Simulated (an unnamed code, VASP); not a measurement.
## GaN: VASP beside the unnamed code

Contents of INCAR:

```
SYSTEM = GaN
  PREC = Accurate
  ENCUT = 520
  EDIFF = 1E-7
  ISMEAR = 0
  SIGMA = 0.05
  LREAL = .False.
  LASPH = .True.
  NELM = 80
  ALGO = Normal
  ISIF = 2
  LWAVE = .False.
  LCHARG = .False.
  GGA = PE
  NBANDS = 46
```

Contents of KPOINTS:

```
Automatic mesh
0
Gamma
  10 10 3
  0 0 0
```

File POSCAR:

```
GaN
1.0
   -3.2184289111      0.0000000000      0.0000000000
   -1.6092144555     -2.7872411973      0.0000000000
    0.0000000000      0.0000000000     10.9860608832
Ga N
4 4
Direct
    0.3333333333      0.3333333333      0.1487243188
    0.3333333333      0.3333333333      0.6259682097
    0.6666666667      0.6666666667      0.8645901552
    0.6666666667      0.6666666667      0.3873462643
    0.3333333333      0.3333333333      0.8057634630
    0.3333333333      0.3333333333      0.3285195721
    0.6666666667      0.6666666667      0.0898976266
    0.6666666667      0.6666666667      0.5671415175
```

Input for the unnamed code:

```yaml
crystal:
  lattice:
    - [-3.2184289111, 0.0, 0.0]
    - [-1.6092144555, -2.7872411973, 0.0]
    - [0.0, 0.0, 10.9860608832]
  atoms:
    - { symbol: Ga, position: [0.3333333333, 0.3333333333, 0.1487243188] }
    - { symbol: Ga, position: [0.3333333333, 0.3333333333, 0.6259682097] }
    - { symbol: Ga, position: [0.6666666667, 0.6666666667, 0.8645901552] }
    - { symbol: Ga, position: [0.6666666667, 0.6666666667, 0.3873462643] }
    - { symbol: "N", position: [0.3333333333, 0.3333333333, 0.805763463] }
    - { symbol: "N", position: [0.3333333333, 0.3333333333, 0.3285195721] }
    - { symbol: "N", position: [0.6666666667, 0.6666666667, 0.0898976266] }
    - { symbol: "N", position: [0.6666666667, 0.6666666667, 0.5671415175] }
basis:
  ecutwfc: 420
kpoints:
  mp_grid: { grid: [10, 10, 3] }
hamiltonian:
  xc: pbe
scf:
  occupations: { method: gaussian, width: 0.05 }
output:
  forces: true
  stress: true
  eigenvalues: true
```

Alike in both runs: task single point; functional PBE; k mesh 10 × 10 × 3; occupations gaussian, width 0.05 eV; no spin polarisation.

|  | VASP | unnamed code |
| --- | --- | --- |
| version | VASP 6.6.1 | unnamed code |
| potentials or method | VASP PAW PBE potentials, release 64 (Ga_d, N), cutoff 520 eV | scalar-relativistic, plane waves, PAW |
| valence electrons in the cell | 72 | 72 |

The unnamed code gave:

- gap on the k mesh at the Fermi level (eV): 0.56
- least direct gap on the mesh (eV): 0.56
- pressure (GPa): -3.3
- traceless stress, the component that is largest in VASP (GPa): -4.94
- rms of the force components (eV/Å): 0.555

Question: Estimate VASP's values.

Answer: gap on the k mesh at the Fermi level (eV): 0.56; least direct gap on the mesh (eV): 0.56; pressure (GPa): -3.2; traceless stress, the component that is largest in VASP (GPa): -4.98; rms of the force components (eV/Å): 0.556.

Atom by atom the forces differ by 0.004 eV/Å (rms over components).

Cost of the runs:

- unnamed code: 8.2 s of wall time on 2 threads of an Arm Neoverse V1, started by `dft run input.yaml --threads 2 --pin off --max-ram 5120MiB --backend cpu --events-out ev --progress --plain --runs-dir out`.

Each run was timed once on a shared host, so it is rough. A time includes anything else that the run computed. The unnamed code was a development build. These times show the scale of the cost.
